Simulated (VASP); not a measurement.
Ta2H:

```
Ta H
1.0
     0.00000    2.81547    2.81547
     2.81547    0.00000    2.81547
     2.81547    2.81547    0.00000
Ta H
2 1
Direct
  0.25000 0.25000 0.25000
  0.75000 0.75000 0.75000
  0.50000 0.50000 0.50000
```

The cell was generated, and may not be a known phase.

```yaml
Program: VASP 6.6.1
Task: relaxation of cell and atoms
Functional: PBE
Potentials_or_basis: VASP PAW PBE potentials, release 64 (Ta_pv, H)
Cutoff: 500 eV
k_mesh: 6 × 6 × 6
Occupations: gaussian, width 0.1 eV
Spin: no spin polarisation
```

At the start: pressure -8.6 GPa; volume 14.88 Å³/atom.

Question: How do energy, volume and symmetry change on relaxing?

Answer: Over 3 steps the energy falls by 24.7 meV/atom and the volume is 14.00 Å³/atom (-5.9 %); space group Fm-3m (No. 225, to 0.1 Å) before and after.

Step by step:
| step | energy change (eV) | largest force (eV/Å) | pressure (GPa) | volume (Å³) |
| --- | --- | --- | --- | --- |
| 1 | 0.0000 | 0.0000 | -8.56 | 44.64 |
| 2 | -0.0081 | 0.0000 | 9.68 | 39.70 |
| 3 | -0.0741 | 0.0000 | -0.07 | 42.01 |

Final structure:
```xyz
3
Lattice="0.0000 2.7590 2.7590 2.7590 0.0000 2.7590 2.7590 2.7590 0.0000" Properties=species:S:1:pos:R:3 pbc="T T T"
Ta    1.3795    1.3795    1.3795
Ta    4.1386    4.1386    4.1386
H     2.7590    2.7590    2.7590
```

Timing: the PBE cell relaxation behind this (3 atoms in its input) needed 67 s (wall time) on one MPI rank of Intel Xeon 8481C. Command: `mpirun -np 1 vasp_std > vasp.out`. The host was shared with other jobs, which can slow a run.
